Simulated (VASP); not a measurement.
Wanted: the native input for a VASP 6.6.1 run.

- Task: single point
- Functional: HSE06
- Potentials or basis: VASP PAW PBE potentials, release 64 (Sr_sv, O)
- Cutoff: 520 eV
- k mesh: 6 × 6 × 6
- Occupations: gaussian, width 0.01 eV
- Spin: no spin polarisation
- Dipole correction: no
- Grid for exact exchange (PRECFOCK): Normal
- Further INCAR settings: ALGO = Normal; EDIFF = 1e-06; NBANDS = 15
- Share of exact exchange: 0.25
- Screening parameter: 0.2079 1/Å

The system is SrO.

```
Sr O
1.0
     0.00000    2.57989    2.57989
     2.57989    0.00000    2.57989
     2.57989    2.57989    0.00000
Sr O
1 1
Direct
  0.00000 0.00000 0.00000
  0.50000 0.50000 0.50000
```

One way to write it, as run:

POSCAR

```
SrO
1.0
    0.0000000000      2.5798923259      2.5798923259
    2.5798923259      0.0000000000      2.5798923259
    2.5798923259      2.5798923259      0.0000000000
Sr O
1 1
Direct
    0.0000000000      0.0000000000      0.0000000000
    0.5000000000      0.5000000000      0.5000000000
```

INCAR.step1

```
  PREC = Accurate
  ENCUT = 520
  EDIFF = 1E-5
  ISMEAR = 0
  SIGMA = 0.01
  LREAL = F
  LASPH = T
  NELM = 80
  ALGO = Normal
  ISIF = 2
  LWAVE = T
  LCHARG = F
  GGA = PE
  NBANDS = 15
```

INCAR.step2

```
  PREC = Accurate
  ENCUT = 520
  EDIFF = 1E-6
  ISMEAR = 0
  SIGMA = 0.01
  LREAL = F
  LASPH = T
  NELM = 80
  ALGO = Normal
  ISIF = 2
  LWAVE = F
  LCHARG = F
  GGA = PE
  LHFCALC = T
  HFSCREEN = 0.2079
  PRECFOCK = Normal
  ISTART = 1
  NBANDS = 15
```

KPOINTS

```
Automatic mesh
0
Gamma
  6 6 6
```

Potentials or basis: VASP PAW PBE potentials, release 64 (Sr_sv, O).

Run with:

```console
$ cat potpaw_PBE.64/Sr_sv/POTCAR potpaw_PBE.64/O/POTCAR > POTCAR
$ cp INCAR.step1 INCAR
$ mpirun -np 1 vasp_std > vasp.out
$ cp INCAR.step2 INCAR
$ mpirun -np 1 vasp_std > vasp.out
```

It gave:

| Quantity | Value |
| --- | --- |
| Pressure | 0.2 GPa |
| Band gap on the k mesh | 4.74 eV (least direct gap 4.85 eV) |

Caveat: the PAW data sets were made with another functional, which shifts forces and pressure a little.

Wall time 26 min on 1 thread of AMD EPYC 9R45 96-Core Processor (Zen 5) (shared host), peak memory 0.25 GiB.
